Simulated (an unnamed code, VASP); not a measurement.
## Cu4Sn: VASP beside the unnamed code

File INCAR:

```
PREC = Accurate
ENCUT = 600
EDIFF = 1E-7
ISMEAR = 0
SIGMA = 0.1
LREAL = False
LASPH = True
NELM = 100
ALGO = Normal
ISIF = 3
LWAVE = False
LCHARG = False
GGA = PE
IBRION = 2
NSW = 90
EDIFFG = -0.04
```

File KPOINTS:

```
regular mesh
0
Gamma
  4 4 4
```

File POSCAR:

```
Cu4Sn
1.0
    4.1329371100      0.0000000000      0.0000000000
    0.0000000000      4.1329371100      0.0000000000
    0.0000000000      0.0000000000      4.1329371100
Cu Sn
4 1
Direct
    0.0000000000      0.5000000000      0.5000000000
    0.5000000000      0.5000000000      0.0000000000
    0.5000000000      0.0000000000      0.5000000000
    0.0000000000      0.0000000000      0.0000000000
    0.5000000000      0.5000000000      0.5000000000
```

Input for the unnamed code:

```yaml
crystal:
  lattice:
    - [4.13293711, 0.0, 0.0]
    - [0.0, 4.13293711, 0.0]
    - [0.0, 0.0, 4.13293711]
  atoms:
    - { symbol: Cu, position: [0.0, 0.5, 0.5] }
    - { symbol: Cu, position: [0.5, 0.5, 0.0] }
    - { symbol: Cu, position: [0.5, 0.0, 0.5] }
    - { symbol: Cu, position: [0.0, 0.0, 0.0] }
    - { symbol: Sn, position: [0.5, 0.5, 0.5] }
basis:
  ecutwfc: 420
kpoints:
  mp_grid: { grid: [4, 4, 4] }
hamiltonian:
  xc: pbe
scf:
  occupations: { method: gaussian, width: 0.1 }
  lower_state_search: "off"
output:
  forces: true
  stress: true
  eigenvalues: true
relax:
  adjacent_minimum: "off"
  f_tol: 0.04
  max_steps: 70
  cell: { stress_tol: 0.4 }
```

Change from the starting cell: species swapped into the Fe4N type (Pm-3m, No. 221).

Alike in both runs: task relaxation of cell and atoms; functional PBE; k mesh 4 × 4 × 4; occupations gaussian, width 0.1 eV; no spin polarisation.

```csv
,VASP,unnamed code
version,VASP 6.6.1,unnamed code
potentials or method,"VASP PAW PBE potentials, release 64 (Cu, Sn_d), cutoff 600 eV","scalar-relativistic, plane waves, PAW"
valence electrons in the cell,58,90
```

VASP gave:

| Item | Value |
| --- | --- |
| gap on the k mesh at the Fermi level, each at its own relaxed structure (eV) | none |
| relaxed volume (Å³/atom) | 22.22 |
| relaxed cell length with the largest relative difference (Å) | 4.808 |

Which values does the unnamed code return?

gap on the k mesh at the Fermi level, each at its own relaxed structure (eV): none; relaxed volume (Å³/atom): 22.01; relaxed cell length with the largest relative difference (Å): 4.792.

A gap of «none» marks a metal or a gap that the smearing closes. VASP's potentials hold 58 valence electrons a cell and the unnamed code's 90, so a difference there can come from the potentials and not from the codes.

The k mesh is coarse, so the values compare programs but aren't converged. Noted on VASP's run: the volume moved by over 15 %.

Time and hardware:

|  | VASP | unnamed code |
| --- | --- | --- |
| wall time | not given | 58 s |
| run on | 1 core | 1 thread |
| processor | AMD EPYC 7R13 (Zen 3) | Arm Neoverse N1 |
| launch command | `mpirun -np 1 vasp_std > vasp.out` | `dft run input.yaml --threads 1 --pin off --max-ram 2048MiB --backend cpu --events-out ev --progress --plain --runs-dir out` |

Each run was timed once on a shared host, so it is rough. The unnamed code's time covers its whole relaxation, of 9 steps. The unnamed code was a development build. These times show the scale of the cost.
